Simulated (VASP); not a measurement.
Ti, 4 atoms in the cell. The cell holds a slab with vacuum, 4 atoms: a = 2.938 Å, b = 2.938 Å, c = 22.405 Å, α = 90.00°, β = 90.00°, γ = 120.00°. 

* Program: VASP 6.6.1
* Task: single point
* Functional: PBE
* Potentials or basis: VASP PAW PBE potentials, release 64 (Ti_sv)
* Cutoff: 400 eV
* k mesh: 9 × 9 × 1
* Occupations: gaussian, width 0.1 eV
* Spin: no spin polarisation
* Dipole correction: yes
* Further INCAR settings: ALGO = Normal; EDIFF = 1e-06; NBANDS = 32; NELMDL = -8

Potentials or basis: VASP PAW PBE potentials, release 64 (Ti_sv).

The run is started by

```sh
$ cat potpaw_PBE.64/Ti_sv/POTCAR > POTCAR
$ mpirun -np 1 vasp_std > vasp.out
```

Hardware: 1 thread of Intel Xeon 8481C, with other jobs on the host.

Q: How long does it take, and how much memory?

A: Run time: 120 s on 1 thread of Intel Xeon 8481C (shared host), peak memory 0.24 GiB. Counts: scf iterations 33, k points 12.
